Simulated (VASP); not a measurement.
# Na4NbInSi3O12 (R3c) in VASP: electric field gradients with r2SCAN

Aim: the electric field gradients of Na4NbInSi3O12 with r2SCAN.

Everything below comes from runs of VASP 6.6.1. Logs are shortened: lines on timing, memory, paths and dates and some standing lists are left out, and cuts for length are marked.

### 1 The cell of the first run

The structure is trigonal, space group R3c (No. 161). Conventional cell: a = 9.240 Å, b = 9.240 Å, c = 22.487 Å, α = 90.00°, β = 90.00°, γ = 120.00°. Within 3.2 Å of Na (site symmetry 1) lie 8 O at 2.42 to 3.01 Å and 3 Si at 3.05 to 3.18 Å and 1 In at 3.19 Å. Within 3.9 Å of Na (site symmetry 3) lie 12 O at 2.51 to 3.88 Å and 1 In at 3.27 Å and 6 Na at 3.38 to 3.58 Å and 1 Nb at 3.41 Å and 6 Si at 3.72 to 3.83 Å. Within 2.6 Å of Nb (site symmetry 3) lie 6 O at 1.98 to 2.07 Å. In (site symmetry 3) has 6 O at 2.09 to 2.19 Å within 2.8 Å. Si (site symmetry 1) has 4 O at 1.60 to 1.69 Å within 2.1 Å. Within 2.1 Å of O (site symmetry 1) lie 1 Si at 1.60 Å and 1 In at 2.09 Å. Within 2.3 Å of O (site symmetry 1) lie 1 Si at 1.69 Å and 1 Nb at 1.98 Å. O (site symmetry 1) has 1 Si at 1.61 Å within 2.1 Å.

### 2 Electric field gradients, r2SCAN

POSCAR

```
Na4NbInSi3O12
1.0
    4.6199803302      2.6673468873      7.4958311100
   -4.6199803302      2.6673468873      7.4958311100
    0.0000000000     -5.3346937746      7.4958311100
Na Nb In Si O
8 2 2 6 24
Direct
    0.8857399100      0.6215388400      0.2349001000
    0.6215388400      0.2349001000      0.8857399100
    0.2349001000      0.8857399100      0.6215388400
    0.3857399100      0.7349001000      0.1215388400
    0.7349001000      0.1215388400      0.3857399100
    0.1215388400      0.3857399100      0.7349001000
    0.4952687400      0.4952687400      0.4952687400
    0.9952687400      0.9952687400      0.9952687400
    0.6468015300      0.6468015300      0.6468015300
    0.1468015300      0.1468015300      0.1468015300
    0.3498458900      0.3498458900      0.3498458900
    0.8498458900      0.8498458900      0.8498458900
    0.5451517700      0.9558785200      0.2525945800
    0.9558785200      0.2525945800      0.5451517700
    0.2525945800      0.5451517700      0.9558785200
    0.0451517700      0.7525945800      0.4558785200
    0.7525945800      0.4558785200      0.0451517700
    0.4558785200      0.0451517700      0.7525945800
    0.5290695800      0.1248334400      0.2767529000
    0.1248334400      0.2767529000      0.5290695800
    0.2767529000      0.5290695800      0.1248334400
    0.0290695800      0.7767529000      0.6248334400
    0.7767529000      0.6248334400      0.0290695800
    0.6248334400      0.0290695800      0.7767529000
    0.4968859700      0.8587395800      0.7236377900
    0.8587395800      0.7236377900      0.4968859700
    0.7236377900      0.4968859700      0.8587395800
    0.9968859700      0.2236377900      0.3587395800
    0.2236377900      0.3587395800      0.9968859700
    0.3587395800      0.9968859700      0.2236377900
    0.4225176400      0.2261158100      0.5885052000
    0.2261158100      0.5885052000      0.4225176400
    0.5885052000      0.4225176400      0.2261158100
    0.9225176400      0.0885052000      0.7261158100
    0.0885052000      0.7261158100      0.9225176400
    0.7261158100      0.9225176400      0.0885052000
    0.5556173400      0.7758865000      0.4337183900
    0.7758865000      0.4337183900      0.5556173400
    0.4337183900      0.5556173400      0.7758865000
    0.0556173400      0.9337183900      0.2758865000
    0.9337183900      0.2758865000      0.0556173400
    0.2758865000      0.0556173400      0.9337183900
```

INCAR.step1

```
SYSTEM = Na4NbInSi3O12
ALGO = Normal ; EDIFF = 1E-5
ENCUT = 580 ; GGA = PE
GGA_COMPAT = .False. ; ISMEAR = -1
KPAR = 4 ; LASPH = .True.
LCHARG = .False. ; LREAL = .False.
LWAVE = .True. ; NBANDS = 165
NELM = 120 ; PREC = Accurate
SIGMA = 0.02
```

INCAR.step2

```
SYSTEM = Na4NbInSi3O12
ALGO = Normal ; EDIFF = 1E-7
ENCUT = 580 ; GGA_COMPAT = .False.
ISIF = 2 ; ISMEAR = -1
ISTART = 1 ; KPAR = 4
LASPH = .True. ; LCHARG = .False.
LEFG = .True. ; LMIXTAU = .True.
LREAL = .False. ; LWAVE = .False.
METAGGA = R2SCAN ; NBANDS = 165
NELM = 120 ; PREC = Accurate
SIGMA = 0.02
```

KPOINTS

```
k-points
0
Gamma
  3 3 3
  0 0 0
```

Potentials or basis: VASP PAW PBE potentials, release 64 (Na_pv, Nb_sv, In_d, Si, O).

The run is started by

```sh
$ cat potpaw_PBE.64/Na_pv/POTCAR potpaw_PBE.64/Nb_sv/POTCAR potpaw_PBE.64/In_d/POTCAR potpaw_PBE.64/Si/POTCAR potpaw_PBE.64/O/POTCAR > POTCAR
$ cp INCAR.step1 INCAR
$ mpirun -np 4 vasp_std > vasp.out
$ cp INCAR.step2 INCAR
$ mpirun -np 4 vasp_std > vasp.out
```

OUTCAR:

```text
SYSTEM = Na4NbInSi3O12
   EDIFF = 1E-7
   ENCUT = 580
   ISIF = 2
   ISMEAR = -1
   ISTART = 1
   LASPH = .True.
   LREAL = .False.
   METAGGA = R2SCAN
   NELM = 120
   PREC = Accurate

 ion  position               nearest neighbor table
   1  0.886  0.622  0.235-  12 3.19
   2  0.622  0.235  0.886-  12 3.19
   3  0.235  0.886  0.622-  12 3.19
   4  0.386  0.735  0.122-  11 3.19
   5  0.735  0.122  0.386-  11 3.19
   6  0.122  0.386  0.735-  11 3.19
   7  0.495  0.495  0.495-  11 3.27
   8  0.995  0.995  0.995-  12 3.27
   9  0.647  0.647  0.647-  25 1.98  27 1.98  26 1.98  38 2.07  37 2.07  39 2.07
  10  0.147  0.147  0.147-  30 1.98  28 1.98  29 1.98  41 2.07  42 2.07  40 2.07
  11  0.350  0.350  0.350-  19 2.09  21 2.09  20 2.09  32 2.19  31 2.19  33 2.19   5 3.19   4 3.19
                             6 3.19   7 3.27  13 3.51  14 3.51  15 3.51
  12  0.850  0.850  0.850-  24 2.09  22 2.09  23 2.09  35 2.19  36 2.19  34 2.19   2 3.19   3 3.19
                             1 3.19   8 3.27  18 3.51  17 3.51  16 3.51
  13  0.545  0.956  0.253-  19 1.60  36 1.61  37 1.67  30 1.69  11 3.51
  14  0.956  0.253  0.545-  20 1.60  34 1.61  38 1.67  28 1.69  11 3.51
  15  0.253  0.545  0.956-  21 1.60  35 1.61  39 1.67  29 1.69  11 3.51
  16  0.045  0.753  0.456-  22 1.60  32 1.61  40 1.67  26 1.69  12 3.51
  17  0.753  0.456  0.045-  23 1.60  33 1.61  41 1.67  27 1.69  12 3.51
  18  0.456  0.045  0.753-  24 1.60  31 1.61  42 1.67  25 1.69  12 3.51
  19  0.529  0.125  0.277-  13 1.60  11 2.09
  20  0.125  0.277  0.529-  14 1.60  11 2.09
  21  0.277  0.529  0.125-  15 1.60  11 2.09
  22  0.029  0.777  0.625-  16 1.60  12 2.09
  23  0.777  0.625  0.029-  17 1.60  12 2.09
  24  0.625  0.029  0.777-  18 1.60  12 2.09
[... 16 lines left out ...]
  41  0.934  0.276  0.056-  17 1.67  10 2.07
  42  0.276  0.056  0.934-  18 1.67  10 2.07

  LATTYP: Found a trigonal (rhomboedric) cell.
 ALAT       =     9.2003500856
 COS(alpha) =     0.4956853986

  Lattice vectors:

 A1 = (   4.6199803302,   2.6673468873,   7.4958311100)
 A2 = (  -4.6199803302,   2.6673468873,   7.4958311100)
 A3 = (   0.0000000000,  -5.3346937746,   7.4958311100)

Analysis of symmetry for initial positions (statically):
=====================================================================
 Subroutine PRICEL returns:
 Original cell was already a primitive cell.

 Routine SETGRP: Setting up the symmetry group for a
 trigonal (rhombohedral) supercell.

 Subroutine GETGRP returns: Found  6 space group operations
 (whereof  3 operations were pure point group operations)
 out of a pool of 12 trial point group operations.

The static configuration has the point symmetry C_3 .
 The point group associated with its full space group is C_3v.

Analysis of symmetry for dynamics (positions and initial velocities):
=====================================================================
 Subroutine PRICEL returns:
 Original cell was already a primitive cell.

 Routine SETGRP: Setting up the symmetry group for a
 trigonal (rhombohedral) supercell.

 Subroutine GETGRP returns: Found  6 space group operations
 (whereof  3 operations were pure point group operations)
 out of a pool of 12 trial point group operations.

The dynamic configuration has the point symmetry C_3 .
 The point group associated with its full space group is C_3v.

 Subroutine INISYM returns: Found  6 space group operations
 (whereof  3 operations are pure point group operations),
 and found     1 'primitive' translations

----------------------------------------------------------------------------------------

                                     Primitive cell

  volume of cell :     554.2308

  direct lattice vectors                    reciprocal lattice vectors
     4.619980330  2.667346887  7.495831110     0.108225569  0.062484061  0.044469163
    -4.619980330  2.667346887  7.495831110    -0.108225569  0.062484061  0.044469163
     0.000000000 -5.334693775  7.495831110     0.000000000 -0.124968123  0.044469163

  length of vectors
     9.200350086  9.200350086  9.200350086     0.132644405  0.132644405  0.132644405

[... 149 lines left out ...]
   POTIM  = 0.5000    time-step for ionic-motion
   TEBEG  =    0.0;   TEEND  =   0.0 temperature during run
   PSTRESS=    0.0 pullay stress
   NELECT =     276.0000    total number of electrons
   NUPDOWN=      -1.0000    fix difference up-down
   EMIN   =  10.00;   EMAX   =-10.00  energy-range for DOS
   EFERMI =   0.00;   METHOD = LEGACY
   ISMEAR =    -1;   SIGMA  =   0.02  broadening in eV -4-tet -1-fermi 0-gaus
   EFERMI_NEDOS =   21; number of points for ismear=-14 and -15
   IALGO  =     38    algorithm
   IMIX   =      4    mixing-type and parameters
     AMIX     =   0.40;   BMIX     =  1.00
     AMIX_MAG =   1.60;   BMIX_MAG =  1.00
  volume/ion in A,a.u.               =      13.20        89.05
  Fermi-wavevector in a.u.,A,eV,Ry     =   1.297620  2.452147 22.909741  1.683818
  Thomas-Fermi vector in A             =   2.429001
   LORBIT       =      0    0 simple, 1 ext, 2 COOP (PROOUT), +10 PAW based schemes
   METAGGA = R2SCAN    functional components
   LHFCALC =     F    Hartree Fock is set to
   AEXX    =    0.0000 exact exchange contribution
   IVDW    =     0    specifies the selected vdW correction
   LEPSILON=     F    determine dielectric tensor
   LRPA    =     F    only Hartree local field effects (RPA)
 non-spin polarized calculation
  energy-cutoff  :      580.00
  volume of cell :      554.23
 maximum number of plane-waves:     17597
   NGX = 37   NGY = 37   NGZ = 37

 number of electron     276.0000002 magnetization

 Free energy of the ion-electron system (eV)
  ---------------------------------------------------
  ext. energy  EPLUGINS =         0.00000000
  ---------------------------------------------------
  free energy    TOTEN  =      -428.48584331 eV

  energy without entropy =     -428.48584331  energy(sigma->0) =     -428.48584331

 E-fermi :   2.4825     XC(G=0): -10.0971

 val. band max:        1.9035987751   @ k =   0.0000   0.0000   0.0000
 cond. band min:       4.7829952568   @ k =   0.0000   0.0000   0.0000
 fundamental gap:      2.8793964817
 Fermi energy:         2.4824888396

 k-point     1 :       0.0000    0.0000    0.0000
  band No.  band energies     occupation
      1     -55.8183      2.00000
      2     -55.8183      2.00000
      3     -31.1170      2.00000
      4     -31.1166      2.00000
      5     -31.1097      2.00000
      6     -31.1097      2.00000
[... 907 lines left out ...]
    149       8.0663      0.00000
    150       8.5626      0.00000
 [bands above 150 left out]

------------------------ aborting loop because EDIFF is reached ----------------------------------------

  FORCE on cell =-STRESS in cart. coord.  units (eV):
  Direction    XX          YY          ZZ          XY          YZ          ZX
  --------------------------------------------------------------------------------------
  -------------------------------------------------------------------------------------
  Total      -19.0787389    -19.0787389    -18.6018052      0.0000000      0.0000000      0.0000000
  in kB      -55.1530556    -55.1530556    -53.7743296      0.0000000      0.0000000      0.0000000
  external PRESSURE =     -54.6934803 kB  Pullay stress =       0.0000000 kB

 VOLUME and BASIS-vectors are now :
 -----------------------------------------------------------------------------
  energy-cutoff  :      580.00
  volume of cell :      554.23
      direct lattice vectors                 reciprocal lattice vectors
     4.619980330  2.667346887  7.495831110     0.108225569  0.062484061  0.044469163
    -4.619980330  2.667346887  7.495831110    -0.108225569  0.062484061  0.044469163
     0.000000000 -5.334693775  7.495831110     0.000000000 -0.124968123  0.044469163

 POSITION                                       TOTAL-FORCE (eV/Angst)
 -----------------------------------------------------------------------------------
      1.22060      2.76732     13.05908        -0.064390      0.089495     -0.131305
      1.78626     -2.44073     13.05908         0.109700      0.011016     -0.131305
     -3.00687     -0.32658     13.05908        -0.045310     -0.100511     -0.131305
     -1.61311      2.34076      9.31116         0.045310     -0.100511     -0.131305
      2.83372      0.22662      9.31116        -0.109700      0.011016     -0.131305
     -1.22060     -2.56738      9.31116         0.064390      0.089495     -0.131305
[... 34 lines left out ...]
      3.03917      2.92973      9.48389         0.092276      0.021005      0.228056
      1.01764     -4.09687      9.48389        -0.027947     -0.090415      0.228056
 -----------------------------------------------------------------------------------
    total drift:                                0.000000      0.000000      0.016432

  FREE ENERGIE OF THE ION-ELECTRON SYSTEM (eV)
  ---------------------------------------------------
  free  energy   TOTEN  =      -428.4858433136 eV

  energy  without entropy=     -428.4858433136  energy(sigma->0) =     -428.48584331

 Electric field gradients (V/A^2)
---------------------------------------------------------------------
 ion       V_xx      V_yy      V_zz      V_xy      V_xz      V_yz
---------------------------------------------------------------------
   1       2.214    -7.112     4.899     3.416    -1.999     3.702
   2      -7.739     2.840     4.899     2.331     4.206    -0.120
   3      -1.823    -3.076     4.899    -5.746    -2.206    -3.583
   4      -1.823    -3.076     4.899     5.746     2.206    -3.583
   5      -7.739     2.840     4.899    -2.331    -4.206    -0.120
   6       2.214    -7.112     4.899    -3.416     1.999     3.702
[... 34 lines left out ...]
  41      51.132   -28.356   -22.776    -5.888    21.576    -2.284
  42      -3.384    26.161   -22.776    37.363   -12.766   -17.544
---------------------------------------------------------------------

 Electric field gradients after diagonalization (V/A^2)
 (convention: |V_zz| > |V_xx| > |V_yy|)
----------------------------------------------------------------------
 ion       V_xx      V_yy      V_zz     asymmetry (V_yy - V_xx)/ V_zz
----------------------------------------------------------------------
   1       6.272     3.158    -9.430       0.330
   2       6.272     3.158    -9.430       0.330
   3       6.272     3.158    -9.430       0.330
   4       6.272     3.158    -9.430       0.330
   5       6.272     3.158    -9.430       0.330
   6       6.272     3.158    -9.430       0.330
[... 34 lines left out ...]
  41     -29.387   -28.042    57.430       0.023
  42     -29.387   -28.042    57.430       0.023
----------------------------------------------------------------------

           NMR quadrupolar parameters

 Cq : quadrupolar parameter    Cq=e*Q*V_zz/h
 eta: asymmetry parameters     (V_yy - V_xx)/ V_zz
 Q  : nuclear electric quadrupole moment in mb (millibarn)
----------------------------------------------------------------------
 ion       Cq(MHz)       eta       Q (mb)
----------------------------------------------------------------------
   1      -0.023       0.330       1.000
   2      -0.023       0.330       1.000
   3      -0.023       0.330       1.000
   4      -0.023       0.330       1.000
   5      -0.023       0.330       1.000
   6      -0.023       0.330       1.000
[... 34 lines left out ...]
  41       0.139       0.023       1.000
  42       0.139       0.023       1.000
----------------------------------------------------------------------
```

Run time: 27 min. Hardware: 4 MPI ranks of AMD EPYC 9R45 (Zen 5), shared host; peak memory 1.2 GiB.

Results:

```yaml
Free_energy: -428.4858 eV
Pressure: -5.5 GPa
Largest_force: 0.342 eV/Å
Band_gap_on_the_k_mesh: 2.88 eV
Largest_electric_field_gradient_by_atom: Na -9.4, -10.6 (each value once); Nb +9.2; In +52.9; Si +30.0; O +54.5, +55.0, +57.6, +57.4 (each value once) V/Å²
```

Forces on the atoms (eV/Å):
```
Na  -0.064  0.089 -0.131
Na   0.110  0.011 -0.131
Na  -0.045 -0.101 -0.131
Na   0.045 -0.101 -0.131
Na  -0.110  0.011 -0.131
Na   0.064  0.089 -0.131
Na   0.000  0.000 -0.088
Na   0.000  0.000 -0.088
Nb   0.000  0.000  0.020
Nb   0.000  0.000  0.020
In   0.000  0.000  0.136
In   0.000  0.000  0.136
Si   0.037  0.000  0.091
Si  -0.018 -0.032  0.091
Si  -0.019  0.032  0.091
Si   0.019  0.032  0.091
Si   0.018 -0.032  0.091
Si  -0.037  0.000  0.091
O    0.054 -0.242 -0.148
O   -0.237  0.074 -0.148
O    0.183  0.168 -0.148
O   -0.183  0.168 -0.148
O    0.237  0.074 -0.148
O   -0.054 -0.242 -0.148
O    0.278  0.194 -0.043
O    0.029 -0.338 -0.043
O   -0.307  0.144 -0.043
O    0.307  0.144 -0.043
O   -0.029 -0.338 -0.043
O   -0.278  0.194 -0.043
O    0.064 -0.201 -0.019
O   -0.206  0.045 -0.019
O    0.142  0.156 -0.019
O   -0.142  0.156 -0.019
O    0.206  0.045 -0.019
O   -0.064 -0.201 -0.019
O    0.028 -0.090  0.228
O   -0.092  0.021  0.228
O    0.064  0.069  0.228
O   -0.064  0.069  0.228
O    0.092  0.021  0.228
O   -0.028 -0.090  0.228
```

Stress tensor (GPa, compression positive):
```
-5.52  0.00  0.00
 0.00 -5.52  0.00
 0.00  0.00 -5.38
```

Levels at points of the mesh, in eV from the valence-band top:
```
           k point  band 134  band 135  band 136  band 137  band 138  band 139  band 140  band 141  band 142  band 143
(0.00, 0.00, 0.00)     -0.51     -0.46     -0.14      0.00      0.00      2.88      2.93      2.93      3.13      3.27
```

Electric field gradients, principal values (V/Å²):
```
 atom    least   middle  greatest (by size)
 1 Na    3.158    6.272              -9.430
 2 Na    3.158    6.272              -9.430
 3 Na    3.158    6.272              -9.430
 4 Na    3.158    6.272              -9.430
 5 Na    3.158    6.272              -9.430
 6 Na    3.158    6.272              -9.430
 7 Na    5.324    5.324             -10.648
 8 Na    5.324    5.324             -10.648
 9 Nb   -4.583   -4.583               9.166
10 Nb   -4.583   -4.583               9.166
11 In  -26.441  -26.441              52.882
12 In  -26.441  -26.441              52.882
13 Si   -4.739  -25.280              30.019
14 Si   -4.739  -25.280              30.019
15 Si   -4.739  -25.280              30.019
16 Si   -4.739  -25.280              30.019
17 Si   -4.739  -25.280              30.019
18 Si   -4.739  -25.280              30.019
 19 O  -17.534  -36.982              54.516
 20 O  -17.534  -36.982              54.516
 21 O  -17.534  -36.982              54.516
 22 O  -17.534  -36.982              54.516
 23 O  -17.534  -36.982              54.516
 24 O  -17.534  -36.982              54.516
 25 O  -25.987  -29.044              55.031
 26 O  -25.987  -29.044              55.031
 27 O  -25.987  -29.044              55.031
 28 O  -25.987  -29.044              55.031
 29 O  -25.987  -29.044              55.031
 30 O  -25.987  -29.044              55.031
 31 O  -15.029  -42.548              57.576
 32 O  -15.029  -42.548              57.576
 33 O  -15.029  -42.548              57.576
 34 O  -15.029  -42.548              57.576
 35 O  -15.029  -42.548              57.576
 36 O  -15.029  -42.548              57.576
 37 O  -28.042  -29.387              57.430
 38 O  -28.042  -29.387              57.430
 39 O  -28.042  -29.387              57.430
 40 O  -28.042  -29.387              57.430
 41 O  -28.042  -29.387              57.430
 42 O  -28.042  -29.387              57.430
```

Caveat: the cell stands under tension; without QUAD_EFG the Cq values of the log hold for a quadrupole moment of 1 mb, not for the nuclei; the PAW data sets were made with another functional, which shifts forces and pressure a little; spin-orbit coupling is left out, which moves the levels of the heavy elements.
